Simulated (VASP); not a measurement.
GaN, 2 atoms in the cell. Symmetry: I-4m2, No. 119, tetragonal system. The conventional cell has a = 3.166 Å, b = 3.166 Å, c = 4.431 Å, α = 90.00°, β = 90.00°, γ = 90.00°. Ga (site symmetry -4m2) has 4 N at 1.93 Å within 2.6 Å. Within 2.6 Å of N (site symmetry -4m2) lie 4 Ga at 1.93 Å.  This cell differs from its parent crystal: in-plane strain +0.005, then relaxed in part.

```yaml
Program: VASP 6.6.1
Task: single point
Functional: LDA
Potentials_or_basis: VASP PAW LDA potentials, release 64 (Ga_d, N_h)
Cutoff: 1330 eV
k_mesh: 10 × 10 × 10
Occupations: gaussian, width 0.01 eV
Spin: no spin polarisation
Dipole_correction: no
Further_INCAR_settings: ALGO = Normal; EDIFF = 1e-06; NBANDS = 16
```

Potentials or basis: VASP PAW LDA potentials, release 64 (Ga_d, N_h).

Launch:

```bash
$ cat potpaw_LDA.64/Ga_d/POTCAR potpaw_LDA.64/N_h/POTCAR > POTCAR
$ mpirun -np 1 vasp_std > vasp.out
```

Hardware: 1 thread of Intel(R) Xeon(R) 6975P-C (Granite Rapids), with other jobs on the host.

Task: How long does it take, and how much memory?

Result: It took 2.5 min on 1 thread of Intel(R) Xeon(R) 6975P-C (Granite Rapids), with other jobs on the host, peak memory 0.3 GiB. Counts: scf iterations 12, k points 102.
